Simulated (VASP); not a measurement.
# As2Pb3 (an interface model) in VASP: single point with revPBE+D3(BJ)

Aim: the single point of As2Pb3 (an interface model) with revPBE+D3(BJ).

Everything below comes from runs of VASP 6.6.1. Logs are shortened: lines on timing, memory, paths and dates and some standing lists are left out, and cuts for length are marked.

## (1) The cell of the first run

The cell holds layers of an interface, 5 atoms: a = 3.565 Å, b = 3.565 Å, c = 24.000 Å, α = 90.00°, β = 90.00°, γ = 120.00°.

## (2) Single point, revPBE+D3(BJ)

INCAR reads:

```
SYSTEM = As2Pb3
PREC     = Accurate       ! precision mode
ENCUT    = 400            ! plane-wave cutoff, eV
EDIFF    = 1E-6           ! SCF threshold, eV
ISMEAR   = 1              ! smearing method
SIGMA    = 0.1            ! smearing width, eV
LREAL    = .FALSE.        ! projectors in reciprocal space
LASPH    = .TRUE.         ! aspherical terms in the spheres
NELM     = 120            ! most SCF steps
ALGO     = Normal         ! electronic algorithm
ISIF     = 2              ! what is computed and relaxed
LWAVE    = .FALSE.        ! write WAVECAR
LCHARG   = .FALSE.        ! write CHGCAR
LDIPOL   = .TRUE.       
IDIPOL   = 3            
DIPOL    = 0.5 0.5 0.515
GGA      = RE             ! functional
IVDW     = 12             ! dispersion correction
NBANDS   = 34             ! bands
GGA_COMPAT= .FALSE.      
NELMDL   = -8
```

KPOINTS reads:

```
regular mesh
0
G
  12 12 1
  0 0 0
```

POSCAR reads:

```
As2Pb3
1.0
    3.5650564783      0.0000000000      0.0000000000
   -1.7825282392      3.0874294761      0.0000000000
    0.0000000000      0.0000000000     23.9995303165
Pb As
3 2
Direct
    0.0000000000      0.0000000000      0.2916723747
    0.6666666667      0.3333333333      0.4034619704
    0.3333333333      0.6666666667      0.5209950351
    0.3333333333      0.6666666667      0.6495421434
    1.0000000000      0.0000000000      0.7077820823
```

Potentials or basis: VASP PAW PBE potentials, release 64 (Pb_d, As).

Command:

```
$ cat potpaw_PBE.64/Pb_d/POTCAR potpaw_PBE.64/As/POTCAR > POTCAR
$ mpirun -np 1 vasp_std > vasp.out
```

OUTCAR:

```text
SYSTEM = As2Pb3
   PREC = Accurate
   ENCUT = 400
   EDIFF = 1E-6
   ISMEAR = 1
   LREAL = .FALSE.
   LASPH = .TRUE.
   NELM = 120
   ISIF = 2
   GGA = RE
   IVDW = 12
   NELMDL = -8
 IVDW          = 12

 ion  position               nearest neighbor table
   1  0.000  0.000  0.292-   2 3.38   2 3.38   2 3.38
   2  0.667  0.333  0.403-   1 3.38   1 3.38   1 3.38   3 3.49   3 3.49   3 3.49
   3  0.333  0.667  0.521-   4 3.09   2 3.49   2 3.49   2 3.49
   4  0.333  0.667  0.650-   5 2.49   5 2.49   5 2.49   3 3.09
   5  0.000  0.000  0.708-   4 2.49   4 2.49   4 2.49

  LATTYP: Found a hexagonal cell.
 ALAT       =     3.5650564783
 C/A-ratio  =     6.7318794141

  Lattice vectors:

 A1 = (   3.5650564783,   0.0000000000,   0.0000000000)
 A2 = (  -1.7825282392,   3.0874294761,   0.0000000000)
 A3 = (   0.0000000000,   0.0000000000,  23.9995303165)

Analysis of symmetry for initial positions (statically):
=====================================================================
 Subroutine PRICEL returns:
 Original cell was already a primitive cell.

 Routine SETGRP: Setting up the symmetry group for a
 hexagonal supercell.

 Subroutine GETGRP returns: Found  6 space group operations
 (whereof  6 operations were pure point group operations)
 out of a pool of 24 trial point group operations.

The static configuration has the point symmetry C_3v.

Analysis of symmetry for dynamics (positions and initial velocities):
=====================================================================
 Subroutine PRICEL returns:
 Original cell was already a primitive cell.

 Routine SETGRP: Setting up the symmetry group for a
 hexagonal supercell.

 Subroutine GETGRP returns: Found  6 space group operations
 (whereof  6 operations were pure point group operations)
 out of a pool of 24 trial point group operations.

The dynamic configuration has the point symmetry C_3v.

 Subroutine INISYM returns: Found  6 space group operations
 (whereof  6 operations are pure point group operations),
 and found     1 'primitive' translations

----------------------------------------------------------------------------------------

                                     Primitive cell

  volume of cell :     264.1595

  direct lattice vectors                    reciprocal lattice vectors
     3.565056478  0.000000000  0.000000000     0.280500465  0.161947019  0.000000000
    -1.782528239  3.087429476  0.000000000     0.000000000  0.323894038  0.000000000
     0.000000000  0.000000000 23.999530316     0.000000000  0.000000000  0.041667482

  length of vectors
     3.565056478  3.565056478 23.999530316     0.323894038  0.323894038  0.041667482

  position of ions in fractional coordinates (direct lattice)
     0.000000000  0.000000000  0.291672375
     0.666666667  0.333333333  0.403461970
     0.333333333  0.666666667  0.520995035
     0.333333333  0.666666667  0.649542143
     0.000000000  0.000000000  0.707782082

  ion indices of the primitive-cell ions
   primitive index   ion index
                 1           1
                 2           2
                 3           3
                 4           4
                 5           5

----------------------------------------------------------------------------------------

 KPOINTS: regular mesh

Automatic generation of k-mesh.
 Grid dimensions read from file:
 generate k-points for:   12   12    1

 Generating k-lattice:

  Cartesian coordinates                     Fractional coordinates (reciprocal lattice)
     0.023375039  0.013495585  0.000000000     0.083333333  0.000000000  0.000000000
     0.000000000  0.026991170  0.000000000     0.000000000  0.083333333  0.000000000
     0.000000000  0.000000000  0.041667482     0.000000000  0.000000000  1.000000000

  Length of vectors
     0.026991170  0.026991170  0.041667482

  Shift w.r.t. Gamma in fractional coordinates (k-lattice)
     0.000000000  0.000000000  0.000000000

 Subroutine IBZKPT returns following result:
 ===========================================

 Found     19 irreducible k-points:

 Following reciprocal coordinates:
            Coordinates               Weight
  0.000000  0.000000  0.000000      1.000000
  0.083333  0.000000  0.000000      6.000000
  0.166667  0.000000  0.000000      6.000000
  0.250000  0.000000  0.000000      6.000000
  0.333333  0.000000  0.000000      6.000000
  0.416667  0.000000  0.000000      6.000000
[... 11 lines left out ...]
  0.333333  0.250000  0.000000     12.000000
  0.333333  0.333333  0.000000      2.000000
   k-points           NKPTS =     19   k-points in BZ     NKDIM =     19   number of bands    NBANDS=     34
   number of dos      NEDOS =    301   number of ions     NIONS =      5
   total plane-waves  NPLWV =  92160
   dimension x,y,z NGX =    24 NGY =   24 NGZ =  160
   dimension x,y,z NGXF=    48 NGYF=   48 NGZF=  320
   ions per type =               3   2
   NGX,Y,Z   is equivalent  to a cutoff of  11.19, 11.19, 11.08 a.u.
   NGXF,Y,Z  is equivalent  to a cutoff of  22.38, 22.38, 22.17 a.u.
 SYSTEM =  As2Pb3
   PREC   = accura    normal or accurate (medium, high low for compatibility)
   ISTART =      0    job   : 0-new  1-cont  2-samecut
   ICHARG =      2    charge: 1-file 2-atom 10-const
   ISPIN  =      1    spin polarized calculation?
   LNONCOLLINEAR =      F non collinear calculations
   LSORBIT =      F    spin-orbit coupling
   LASPH  =      T    aspherical Exc in radial PAW
   ENCUT  =  400.0 eV  29.40 Ry    5.42 a.u.   5.81  5.81 39.14*2*pi/ulx,y,z
   NELM   =    120;   NELMIN=  2; NELMDL= -8     # of ELM steps
   EDIFF  = 0.1E-05   stopping-criterion for ELM
   LREAL  =      F    real-space projection
   EDIFFG = 0.1E-04   stopping-criterion for IOM
   NSW    =      0    number of steps for IOM
   IBRION =     -1    ionic relax: 0-MD 1-quasi-New 2-CG
   NFREE  =      0    steps in history (QN), initial steepest desc. (CG)
   ISIF   =      2    stress and relaxation
   ISYM   =      2    0-nonsym 1-usesym 2-fastsym
   POTIM  = 0.5000    time-step for ionic-motion
   TEBEG  =    0.0;   TEEND  =   0.0 temperature during run
   PSTRESS=    0.0 pullay stress
   NELECT =      52.0000    total number of electrons
   NUPDOWN=      -1.0000    fix difference up-down
   EMIN   =  10.00;   EMAX   =-10.00  energy-range for DOS
   EFERMI =   0.00;   METHOD = LEGACY
   ISMEAR =     1;   SIGMA  =   0.10  broadening in eV -4-tet -1-fermi 0-gaus
   EFERMI_NEDOS =   21; number of points for ismear=-14 and -15
   IALGO  =     38    algorithm
   IMIX   =      4    mixing-type and parameters
     AMIX     =   0.40;   BMIX     =  1.00
     AMIX_MAG =   1.60;   BMIX_MAG =  1.00
  volume/ion in A,a.u.               =      52.83       356.53
  Fermi-wavevector in a.u.,A,eV,Ry     =   0.952329  1.799642 12.339550  0.906931
  Thomas-Fermi vector in A             =   2.080882
   LORBIT       =      0    0 simple, 1 ext, 2 COOP (PROOUT), +10 PAW based schemes
   GGA     = RE    functional components
   LHFCALC =     F    Hartree Fock is set to
   AEXX    =    0.0000 exact exchange contribution
   IVDW    =    12    specifies the selected vdW correction
   LEPSILON=     F    determine dielectric tensor
   LRPA    =     F    only Hartree local field effects (RPA)
 non-spin polarized calculation
 Methfessel and Paxton  Order N= 1 SIGMA  =   0.10
  energy-cutoff  :      400.00
  volume of cell :      264.16
 maximum number of plane-waves:      4836
 NGX is ok and might be reduce to    24
   NGX = 11   NGY = 11   NGZ = 79

 dipolmoment           0.000000      0.000000     -0.001429 electrons x Angstroem

 number of electron      51.9999994 magnetization

 dipolmoment           0.000000      0.000000      0.018073 electrons x Angstroem

 Free energy of the ion-electron system (eV)
  ---------------------------------------------------
  ext. energy  EPLUGINS =         0.00000000
  ---------------------------------------------------
  free energy    TOTEN  =       -18.17446343 eV

  energy without entropy =      -18.17244405  energy(sigma->0) =      -18.17379030

 E-fermi :   1.5980     XC(G=0):  -5.7751

 val. band max:        1.5956532114   @ k =   0.4167   0.1667   0.0000
 cond. band min:       1.6831640769   @ k =   0.1667   0.1667   0.0000
 fundamental gap:      0.0875108655
 Fermi energy:         1.5979563260

 k-point     1 :       0.0000    0.0000    0.0000
  band No.  band energies     occupation
      1     -15.5192      2.00000
      2     -15.4443      2.00000
      3     -15.4315      2.00000
      4     -15.4315      2.00000
      5     -15.4055      2.00000
      6     -15.4055      2.00000
[... 26 lines left out ...]
     33       7.0175      0.00000
     34       7.1581      0.00000

 k-point     2 :       0.0833    0.0000    0.0000
  band No.  band energies     occupation
      1     -15.5127      2.00000
      2     -15.4451      2.00000
      3     -15.4320      2.00000
      4     -15.4208      2.00000
      5     -15.4036      2.00000
      6     -15.3973      2.00000
[... 26 lines left out ...]
     33       6.5781      0.00000
     34       6.6143      0.00000

 k-point     3 :       0.1667    0.0000    0.0000
  band No.  band energies     occupation
      1     -15.5037      2.00000
      2     -15.4533      2.00000
      3     -15.4336      2.00000
      4     -15.4054      2.00000
      5     -15.4036      2.00000
      6     -15.3961      2.00000
[... 26 lines left out ...]
     33       5.7697      0.00000
     34       5.9075      0.00000
[... 519 lines left out ...]
 k-point    18 :       0.3333    0.2500    0.0000
  band No.  band energies     occupation
      1     -15.4900      2.00000
      2     -15.4690      2.00000
      3     -15.4459      2.00000
      4     -15.4138      2.00000
      5     -15.4002      2.00000
      6     -15.3759      2.00000
[... 26 lines left out ...]
     33       4.6946      0.00000
     34       5.1710      0.00000

 k-point    19 :       0.3333    0.3333    0.0000
  band No.  band energies     occupation
      1     -15.4742      2.00000
      2     -15.4731      2.00000
      3     -15.4623      2.00000
      4     -15.3921      2.00000
      5     -15.3859      2.00000
      6     -15.3683      2.00000
[... 26 lines left out ...]
     33       4.6840      0.00000
     34       4.9573      0.00000

------------------------ aborting loop because EDIFF is reached ----------------------------------------

 vacuum level on the upper side and lower side of the slab       (xc-potential included)         0.017        -0.308

 Edisp (eV)   -2.96239

 E8    (eV) :    -2.1789

  FORCE on cell =-STRESS in cart. coord.  units (eV):
  Direction    XX          YY          ZZ          XY          YZ          ZX
  --------------------------------------------------------------------------------------
  -------------------------------------------------------------------------------------
  Total      -1.26435    -1.26435    -0.00621     0.00000     0.00000     0.00000
  in kB      -7.66850    -7.66850    -0.03766     0.00000     0.00000     0.00000
  external pressure =       -5.12 kB  Pullay stress =        0.00 kB

 VOLUME and BASIS-vectors are now :
 -----------------------------------------------------------------------------
  energy-cutoff  :      400.00
  volume of cell :      264.16
      direct lattice vectors                 reciprocal lattice vectors
     3.565056478  0.000000000  0.000000000     0.280500465  0.161947019  0.000000000
    -1.782528239  3.087429476  0.000000000     0.000000000  0.323894038  0.000000000
     0.000000000  0.000000000 23.999530316     0.000000000  0.000000000  0.041667482

 POSITION                                       TOTAL-FORCE (eV/Angst)
 -----------------------------------------------------------------------------------
      0.00000      0.00000      7.00000         0.000000     -0.000000     -0.000929
      1.78253      1.02914      9.68290        -0.000000     -0.000000      0.003845
     -0.00000      2.05829     12.50364        -0.000000      0.000000     -0.001018
     -0.00000      2.05829     15.58871         0.000000     -0.000000     -0.067832
      0.00000      0.00000     16.98644        -0.000000      0.000000      0.065935
 -----------------------------------------------------------------------------------
    total drift:                                0.000000      0.000000      0.000970

  FREE ENERGIE OF THE ION-ELECTRON SYSTEM (eV)
  ---------------------------------------------------
  free  energy   TOTEN  =       -21.1368524422 eV

  energy  without entropy=      -21.1348330604  energy(sigma->0) =      -21.13617931

 vacuum level on the upper side and lower side of the slab         5.393         5.037
```

It took 4.8 min on 1 thread of Intel Xeon 8481C, shared host; peak memory 0.34 GiB.

Results:

```
Free energy                : -21.1369 eV
Largest force              : 0.068 eV/Å
Band gap on the k mesh     : zero (bands 26 and 27 overlap by 2.55 eV)
Dispersion energy per atom : -0.592 eV
```

Forces in eV/Å, atoms in the order of the input:
```
Pb   0.000  0.000 -0.001
Pb   0.000  0.000  0.004
Pb   0.000  0.000 -0.001
As   0.000  0.000 -0.068
As   0.000  0.000  0.066
```

Caveat: the PAW data sets were made with another functional, which shifts forces and pressure a little; spin-orbit coupling is left out, which moves the levels of the heavy elements.

The gap in the log of VASP goes by the Fermi energy; the results here count the filled bands.